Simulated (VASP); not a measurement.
# Mg (P6_3/mmc) in VASP: a series of runs

Runs on Mg. Level: PBE. Tasks: single point, relaxation of cell and atoms.

Program: VASP 6.6.1. These are calculated values, not measurements. Logs are shortened: lines on timing, memory, paths and dates and some standing lists are left out, and cuts for length are marked.

**1. The cell of the first run**

It takes space group P6_3/mmc (No. 194, hexagonal). The conventional cell has a = 3.200 Å, b = 3.200 Å, c = 5.178 Å, α = 90.00°, β = 90.00°, γ = 120.00°. Mg (site symmetry -6m2) has 12 Mg at 3.18 to 3.20 Å within 4.2 Å.

**2. Single point, PBE**

INCAR

```
PREC = Accurate
ENCUT = 600
EDIFF = 1E-6
ISMEAR = -1
SIGMA = 0.05
LREAL = F
LASPH = T
NELM = 120
ALGO = Normal
ISIF = 2
LWAVE = F
LCHARG = F
GGA = PE
NBANDS = 9
GGA_COMPAT = F
```

KPOINTS

```
regular mesh
0
Gamma
  16 16 9
```

POSCAR

```
Mg
1.0
    3.1998719896      0.0000000000      0.0000000000
   -1.5999359948      2.7711704319      0.0000000000
    0.0000000000      0.0000000000      5.1784189950
Mg
2
Direct
    0.3333333333      0.6666666667      0.2500000000
    0.6666666667      0.3333333333      0.7500000000
```

Potentials or basis: VASP PAW PBE potentials, release 64 (Mg).

Run with:

```console
$ cat potpaw_PBE.64/Mg/POTCAR > POTCAR
$ mpirun -np 1 vasp_std > vasp.out
```

OUTCAR:

```text
PREC = Accurate
   ENCUT = 600
   EDIFF = 1E-6
   ISMEAR = -1
   LREAL = F
   LASPH = T
   NELM = 120
   ISIF = 2
   GGA = PE

 ion  position               nearest neighbor table
   1  0.333  0.667  0.250-   2 3.18   2 3.18   2 3.18   2 3.18   2 3.18   2 3.18
   2  0.667  0.333  0.750-   1 3.18   1 3.18   1 3.18   1 3.18   1 3.18   1 3.18

  LATTYP: Found a hexagonal cell.
 ALAT       =     3.1998719896
 C/A-ratio  =     1.6183206740

  Lattice vectors:

 A1 = (   3.1998719896,   0.0000000000,   0.0000000000)
 A2 = (  -1.5999359948,   2.7711704319,   0.0000000000)
 A3 = (   0.0000000000,   0.0000000000,   5.1784189950)

Analysis of symmetry for initial positions (statically):
=====================================================================
 Subroutine PRICEL returns:
 Original cell was already a primitive cell.

 Routine SETGRP: Setting up the symmetry group for a
 hexagonal supercell.

 Subroutine GETGRP returns: Found 24 space group operations
 (whereof 12 operations were pure point group operations)
 out of a pool of 24 trial point group operations.

The static configuration has the point symmetry D_3d.
 The point group associated with its full space group is D_6h.

Analysis of symmetry for dynamics (positions and initial velocities):
=====================================================================
 Subroutine PRICEL returns:
 Original cell was already a primitive cell.

 Routine SETGRP: Setting up the symmetry group for a
 hexagonal supercell.

 Subroutine GETGRP returns: Found 24 space group operations
 (whereof 12 operations were pure point group operations)
 out of a pool of 24 trial point group operations.

The dynamic configuration has the point symmetry D_3d.
 The point group associated with its full space group is D_6h.

 Subroutine INISYM returns: Found 24 space group operations
 (whereof 12 operations are pure point group operations),
 and found     1 'primitive' translations

----------------------------------------------------------------------------------------

                                     Primitive cell

  volume of cell :      45.9191

  direct lattice vectors                    reciprocal lattice vectors
     3.199871990  0.000000000  0.000000000     0.312512502  0.180429177  0.000000000
    -1.599935995  2.771170432  0.000000000     0.000000000  0.360858354  0.000000000
     0.000000000  0.000000000  5.178418995     0.000000000  0.000000000  0.193109133

  length of vectors
[... 88 lines left out ...]
   ISIF   =      2    stress and relaxation
   ISYM   =      2    0-nonsym 1-usesym 2-fastsym
   POTIM  = 0.5000    time-step for ionic-motion
   TEBEG  =    0.0;   TEEND  =   0.0 temperature during run
   PSTRESS=    0.0 pullay stress
   NELECT =       4.0000    total number of electrons
   NUPDOWN=      -1.0000    fix difference up-down
   EMIN   =  10.00;   EMAX   =-10.00  energy-range for DOS
   EFERMI =   0.00;   METHOD = LEGACY
   ISMEAR =    -1;   SIGMA  =   0.05  broadening in eV -4-tet -1-fermi 0-gaus
   EFERMI_NEDOS =   21; number of points for ismear=-14 and -15
   IALGO  =     38    algorithm
   IMIX   =      4    mixing-type and parameters
     AMIX     =   0.40;   BMIX     =  1.00
     AMIX_MAG =   1.60;   BMIX_MAG =  1.00
  volume/ion in A,a.u.               =      22.96       154.94
  Fermi-wavevector in a.u.,A,eV,Ry     =   0.725711  1.371395  7.165600  0.526657
  Thomas-Fermi vector in A             =   1.816502
   LORBIT       =      0    0 simple, 1 ext, 2 COOP (PROOUT), +10 PAW based schemes
   GGA     = PE    functional components
   LHFCALC =     F    Hartree Fock is set to
   AEXX    =    0.0000 exact exchange contribution
   IVDW    =     0    specifies the selected vdW correction
   LEPSILON=     F    determine dielectric tensor
   LRPA    =     F    only Hartree local field effects (RPA)
 non-spin polarized calculation
  energy-cutoff  :      600.00
  volume of cell :       45.92
 maximum number of plane-waves:      1558
 NGX is ok and might be reduce to    28

 number of electron       4.0000000 magnetization

 Free energy of the ion-electron system (eV)
  ---------------------------------------------------
  ext. energy  EPLUGINS =         0.00000000
  ---------------------------------------------------
  free energy    TOTEN  =        -3.01146517 eV

  energy without entropy =       -3.00381439  energy(sigma->0) =       -3.00763978

 E-fermi :   2.6473     XC(G=0):  -8.4907

 val. band max:        2.6182937011   @ k =   0.3125   0.3125   0.2222
 cond. band min:       2.6523838362   @ k =   0.2500   0.1875   0.1111
 fundamental gap:      0.0340901351
 Fermi energy:         2.6472679139

 k-point     1 :       0.0000    0.0000    0.0000
  band No.  band energies     occupation
      1      -4.2983      2.00000
      2       0.9661      2.00000
      3       1.4209      2.00000
      4      13.5372      0.00000
      5      13.5372      0.00000
      6      13.6430      0.00000
      7      13.6430      0.00000
      8      14.4794      0.00000
      9      16.0206      0.00000
[... 265 lines left out ...]
 k-point    24 :       0.2500    0.1875    0.0000
  band No.  band energies     occupation
      1      -1.4994      2.00000
      2       3.5646      0.00000
      3       3.6523      0.00000
      4       4.6932      0.00000
      5       5.8274      0.00000
      6       9.1796      0.00000
      7      10.1107      0.00000
      8      10.4791      0.00000
      9      11.5120      0.00000

 [... further k-points ...]

------------------------ aborting loop because EDIFF is reached ----------------------------------------

  FORCE on cell =-STRESS in cart. coord.  units (eV):
  Direction    XX          YY          ZZ          XY          YZ          ZX
  --------------------------------------------------------------------------------------
  -------------------------------------------------------------------------------------
  Total       -0.0274478     -0.0274478     -0.0480472      0.0000000      0.0000000      0.0000000
  in kB       -0.9576919     -0.9576919     -1.6764320      0.0000000      0.0000000      0.0000000
  external PRESSURE =      -1.1972719 kB  Pullay stress =       0.0000000 kB

 VOLUME and BASIS-vectors are now :
 -----------------------------------------------------------------------------
  energy-cutoff  :      600.00
  volume of cell :       45.92
      direct lattice vectors                 reciprocal lattice vectors
     3.199871990  0.000000000  0.000000000     0.312512502  0.180429177  0.000000000
    -1.599935995  2.771170432  0.000000000     0.000000000  0.360858354  0.000000000
     0.000000000  0.000000000  5.178418995     0.000000000  0.000000000  0.193109133

 POSITION                                       TOTAL-FORCE (eV/Angst)
 -----------------------------------------------------------------------------------
     -0.00000      1.84745      1.29460        -0.000000      0.000000      0.000000
      1.59994      0.92372      3.88381         0.000000     -0.000000      0.000000
 -----------------------------------------------------------------------------------
    total drift:                                0.000000     -0.000000      0.000000

  FREE ENERGIE OF THE ION-ELECTRON SYSTEM (eV)
  ---------------------------------------------------
  free  energy   TOTEN  =        -3.0114651684 eV

  energy  without entropy=       -3.0038143896  energy(sigma->0) =       -3.00763978
```

OSZICAR:

```text
N       E                     dE             d eps       ncg     rms          rms(c)
DAV:   1     0.392533371717E-01    0.39253E-01   -0.14061E+03  2700   0.352E+02
DAV:   2    -0.297563062051E+01   -0.30149E+01   -0.29201E+01  3578   0.289E+01
DAV:   3    -0.302489835949E+01   -0.49268E-01   -0.48856E-01  3548   0.302E+00
DAV:   4    -0.302504150728E+01   -0.14315E-03   -0.14314E-03  3462   0.164E-01
DAV:   5    -0.302504209415E+01   -0.58688E-06   -0.58655E-06  3366   0.997E-03    0.958E-01
DAV:   6    -0.301892144712E+01    0.61206E-02   -0.62332E-04  3113   0.198E-01    0.614E-01
DAV:   7    -0.301145405209E+01    0.74674E-02   -0.24230E-03  2818   0.344E-01    0.339E-02
DAV:   8    -0.301146658070E+01   -0.12529E-04   -0.16837E-05  3843   0.249E-02    0.752E-03
DAV:   9    -0.301146540882E+01    0.11719E-05   -0.11959E-06  2996   0.526E-03    0.608E-04
DAV:  10    -0.301146516838E+01    0.24044E-06   -0.51695E-09  1631   0.444E-04
   1 F= -.30114652E+01 E0= -.30076398E+01  d E =-.765078E-02
```

Wall time 96 s (1 thread of Intel Xeon 8481C, shared host); peak memory 0.22 GiB.

Results:

```
Free energy            : -3.0115 eV
Pressure               : -0.1 GPa
Band gap on the k mesh : zero (bands 2 and 3 overlap by 2.20 eV)
```

**3. Relaxation of cell and atoms, PBE**

INCAR

```
PREC = Accurate
ENCUT = 600
EDIFF = 1E-7
ISMEAR = -1
SIGMA = 0.05
LREAL = F
LASPH = T
NELM = 120
ALGO = Normal
ISIF = 3
LWAVE = F
LCHARG = F
GGA = PE
IBRION = 2
NSW = 60
EDIFFG = -0.005
GGA_COMPAT = F
NELMIN = 4
```

KPOINTS

```
Automatic mesh
0
Gamma
  16 16 9
```

POSCAR

```
Mg
1.0
    3.1976727045      0.0000000000      0.0000000000
   -1.5988363523      2.7692657951      0.0000000000
    0.0000000000      0.0000000000      5.1802297813
Mg
2
Direct
    0.3333333333      0.6666666667      0.2500000000
    0.6666666667      0.3333333333      0.7500000000
```

Potentials or basis: VASP PAW PBE potentials, release 64 (Mg).

Run with:

```console
$ cat potpaw_PBE.64/Mg/POTCAR > POTCAR
$ mpirun -np 1 vasp_std > vasp.out
```

Run time: 63 s. Hardware: 1 thread of Intel Xeon 8481C, shared host; peak memory 0.22 GiB.

Results (log left out):

```yaml
Free_energy: -3.0115 eV
Relaxed_volume: 22.87 Å³/atom
Relaxed_cell: a = 3.197 Å, b = 3.197 Å, c = 5.169 Å, α = 90.00°, β = 90.00°, γ = 120.00°
Space_group_after_relaxing_to_0.1_Å: P6_3/mmc (No. 194)
Energy_gained_by_relaxing: 0.0 meV/atom
Ionic_steps: 5
Pressure_after_relaxing: 0.0 GPa
Band_gap_on_the_k_mesh: zero (bands 2 and 3 overlap by 2.19 eV)
```

Final structure:
```
CELL_PARAMETERS angstrom
3.19678 0.00000 0.00000
-1.59839 2.76850 0.00000
0.00000 0.00000 5.16917
ATOMIC_POSITIONS crystal
Mg 0.33333 0.66667 0.25000
Mg 0.66667 0.33333 0.75000
```

Levels at points of the mesh, in eV from the Fermi level:
```
           k point  band 1  band 2  band 3  band 4  band 5  band 6
(0.00, 0.00, 0.00)   -6.96   -1.68   -1.22   10.90   10.90   11.01
(0.50, 0.00, 0.00)   -2.17   -2.16    2.66    3.02    3.30    3.70
```

The gap in the log of VASP goes by the Fermi energy; the results here count the filled bands.